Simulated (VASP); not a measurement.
# NbN (Fm-3m) in VASP: single point with PBE

Aim: the single point of NbN with PBE.

Everything below comes from runs of VASP 6.6.1. Logs are shortened: lines on timing, memory, paths and dates and some standing lists are left out, and cuts for length are marked.

## (1) The cell of the first run

It takes space group Fm-3m (No. 225, cubic). Conventional cell: a = 4.421 Å, b = 4.421 Å, c = 4.421 Å, α = 90.00°, β = 90.00°, γ = 90.00°. Within 2.9 Å of Nb (site symmetry m-3m) lie 6 N at 2.21 Å. Within 2.9 Å of N (site symmetry m-3m) lie 6 Nb at 2.21 Å.

## (2) Single point, PBE

INCAR

```
SYSTEM = NbN
PREC     = Accurate       ! precision mode
ENCUT    = 600            ! plane-wave cutoff, eV
EDIFF    = 1E-6           ! SCF threshold, eV
ISMEAR   = 0              ! smearing method
SIGMA    = 0.1            ! smearing width, eV
LREAL    = .False.        ! projectors in reciprocal space
LASPH    = .True.         ! aspherical terms in the spheres
NELM     = 120            ! most SCF steps
ALGO     = Normal         ! electronic algorithm
ISIF     = 2              ! what is computed and relaxed
LWAVE    = .False.        ! write WAVECAR
LCHARG   = .False.        ! write CHGCAR
GGA      = PE             ! functional
NBANDS   = 16             ! bands
GGA_COMPAT= .False.
```

KPOINTS

```
Automatic mesh
0
Gamma
  16 16 16
  0 0 0
```

POSCAR

```
NbN
1.0
    0.0000000000      2.2107216781      2.2107216781
    2.2107216781      0.0000000000      2.2107216781
    2.2107216781      2.2107216781      0.0000000000
Nb N
1 1
Direct
    0.0000000000      0.0000000000      0.0000000000
    0.5000000000      0.5000000000      0.5000000000
```

Potentials or basis: VASP PAW PBE potentials, release 64 (Nb_sv, N).

The run is started by

```bash
$ cat potpaw_PBE.64/Nb_sv/POTCAR potpaw_PBE.64/N/POTCAR > POTCAR
$ mpirun -np 1 vasp_std > vasp.out
```

OUTCAR:

```text
SYSTEM = NbN
   PREC = Accurate
   ENCUT = 600
   EDIFF = 1E-6
   ISMEAR = 0
   LREAL = .False.
   LASPH = .True.
   NELM = 120
   ISIF = 2
   GGA = PE

 ion  position               nearest neighbor table
   1  0.000  0.000  0.000-   2 2.21   2 2.21   2 2.21   2 2.21   2 2.21   2 2.21
   2  0.500  0.500  0.500-   1 2.21   1 2.21   1 2.21   1 2.21   1 2.21   1 2.21

  LATTYP: Found a face centered cubic cell.
 ALAT       =     4.4214433562

  Lattice vectors:

 A1 = (   0.0000000000,   2.2107216781,   2.2107216781)
 A2 = (   2.2107216781,   0.0000000000,   2.2107216781)
 A3 = (   2.2107216781,   2.2107216781,   0.0000000000)

Analysis of symmetry for initial positions (statically):
=====================================================================
 Subroutine PRICEL returns:
 Original cell was already a primitive cell.

 Routine SETGRP: Setting up the symmetry group for a
 face centered cubic supercell.

 Subroutine GETGRP returns: Found 48 space group operations
 (whereof 48 operations were pure point group operations)
 out of a pool of 48 trial point group operations.

The static configuration has the point symmetry O_h .

Analysis of symmetry for dynamics (positions and initial velocities):
=====================================================================
 Subroutine PRICEL returns:
 Original cell was already a primitive cell.

 Routine SETGRP: Setting up the symmetry group for a
 face centered cubic supercell.

 Subroutine GETGRP returns: Found 48 space group operations
 (whereof 48 operations were pure point group operations)
 out of a pool of 48 trial point group operations.

The dynamic configuration has the point symmetry O_h .

 Subroutine INISYM returns: Found 48 space group operations
 (whereof 48 operations are pure point group operations),
 and found     1 'primitive' translations

----------------------------------------------------------------------------------------

                                     Primitive cell

  volume of cell :      21.6089

  direct lattice vectors                    reciprocal lattice vectors
     0.000000000  2.210721678  2.210721678    -0.226170488  0.226170488  0.226170488
     2.210721678  0.000000000  2.210721678     0.226170488 -0.226170488  0.226170488
     2.210721678  2.210721678  0.000000000     0.226170488  0.226170488 -0.226170488

  length of vectors
     3.126432580  3.126432580  3.126432580     0.391738776  0.391738776  0.391738776

  position of ions in fractional coordinates (direct lattice)
[... 75 lines left out ...]
   LSORBIT =      F    spin-orbit coupling
   LASPH  =      T    aspherical Exc in radial PAW
   ENCUT  =  600.0 eV  44.10 Ry    6.64 a.u.   6.24  6.24  6.24*2*pi/ulx,y,z
   NELM   =    120;   NELMIN=  2; NELMDL= -5     # of ELM steps
   EDIFF  = 0.1E-05   stopping-criterion for ELM
   LREAL  =      F    real-space projection
   EDIFFG = 0.1E-04   stopping-criterion for IOM
   NSW    =      0    number of steps for IOM
   IBRION =     -1    ionic relax: 0-MD 1-quasi-New 2-CG
   NFREE  =      0    steps in history (QN), initial steepest desc. (CG)
   ISIF   =      2    stress and relaxation
   ISYM   =      2    0-nonsym 1-usesym 2-fastsym
   POTIM  = 0.5000    time-step for ionic-motion
   TEBEG  =    0.0;   TEEND  =   0.0 temperature during run
   PSTRESS=    0.0 pullay stress
   NELECT =      18.0000    total number of electrons
   NUPDOWN=      -1.0000    fix difference up-down
   EMIN   =  10.00;   EMAX   =-10.00  energy-range for DOS
   EFERMI =   0.00;   METHOD = LEGACY
   ISMEAR =     0;   SIGMA  =   0.10  broadening in eV -4-tet -1-fermi 0-gaus
   EFERMI_NEDOS =   21; number of points for ismear=-14 and -15
   IALGO  =     38    algorithm
   IMIX   =      4    mixing-type and parameters
     AMIX     =   0.40;   BMIX     =  1.00
     AMIX_MAG =   1.60;   BMIX_MAG =  1.00
  volume/ion in A,a.u.               =      10.80        72.91
  Fermi-wavevector in a.u.,A,eV,Ry     =   1.540358  2.910854 32.282570  2.372702
  Thomas-Fermi vector in A             =   2.646456
   LORBIT       =      0    0 simple, 1 ext, 2 COOP (PROOUT), +10 PAW based schemes
   GGA     = PE    functional components
   LHFCALC =     F    Hartree Fock is set to
   AEXX    =    0.0000 exact exchange contribution
   IVDW    =     0    specifies the selected vdW correction
   LEPSILON=     F    determine dielectric tensor
   LRPA    =     F    only Hartree local field effects (RPA)
 non-spin polarized calculation
 Gauss-broadening in eV      SIGMA  =   0.10
  energy-cutoff  :      600.00
  volume of cell :       21.61
 maximum number of plane-waves:       736
 NGX is ok and might be reduce to    28

 number of electron      18.0000000 magnetization

 Free energy of the ion-electron system (eV)
  ---------------------------------------------------
  ext. energy  EPLUGINS =         0.00000000
  ---------------------------------------------------
  free energy    TOTEN  =       -20.53794173 eV

  energy without entropy =      -20.53157816  energy(sigma->0) =      -20.53475994

 E-fermi :  13.6980     XC(G=0): -13.2727

 val. band max:       13.6900464734   @ k =  -0.3125   0.3125   0.1250
 cond. band min:      13.7004951977   @ k =  -0.2500   0.3750   0.1250
 fundamental gap:      0.0104487242
 Fermi energy:        13.6980293956

 k-point     1 :       0.0000    0.0000    0.0000
  band No.  band energies     occupation
      1     -42.7307      2.00000
      2     -18.4013      2.00000
      3     -18.4013      2.00000
      4     -18.4013      2.00000
      5      -3.8079      2.00000
      6      10.4106      2.00000
[... 433 lines left out ...]
      3     -18.4260      2.00000
      4     -18.4031      2.00000
      5      -3.5934      2.00000
      6       9.3025      2.00000
[... 8 lines left out ...]
     15      23.7755      0.00000
     16      33.9514      0.00000

 [... further k-points ...]
[... 5 lines left out ...]
  --------------------------------------------------------------------------------------
  -------------------------------------------------------------------------------------
  Total       -0.0883225     -0.0883225     -0.0883225     -0.0000000      0.0000000     -0.0000000
  in kB       -6.5486182     -6.5486182     -6.5486182     -0.0000000      0.0000000     -0.0000000
  external PRESSURE =      -6.5486182 kB  Pullay stress =       0.0000000 kB

 VOLUME and BASIS-vectors are now :
 -----------------------------------------------------------------------------
  energy-cutoff  :      600.00
  volume of cell :       21.61
      direct lattice vectors                 reciprocal lattice vectors
     0.000000000  2.210721678  2.210721678    -0.226170488  0.226170488  0.226170488
     2.210721678  0.000000000  2.210721678     0.226170488 -0.226170488  0.226170488
     2.210721678  2.210721678  0.000000000     0.226170488  0.226170488 -0.226170488

 POSITION                                       TOTAL-FORCE (eV/Angst)
 -----------------------------------------------------------------------------------
      0.00000      0.00000      0.00000        -0.000000      0.000000     -0.000000
      2.21072      2.21072      2.21072         0.000000     -0.000000      0.000000
 -----------------------------------------------------------------------------------
    total drift:                                0.000000      0.000000      0.000000

  FREE ENERGIE OF THE ION-ELECTRON SYSTEM (eV)
  ---------------------------------------------------
  free  energy   TOTEN  =       -20.5379417290 eV

  energy  without entropy=      -20.5315781589  energy(sigma->0) =      -20.53475994
```

It took 71 s on 1 thread of Intel Xeon 8259CL, shared host; peak memory 0.2 GiB.

What came out:

```
Free energy            : -20.5379 eV
Pressure               : -0.7 GPa
Band gap on the k mesh : zero (bands 9 and 10 overlap by 3.39 eV)
```
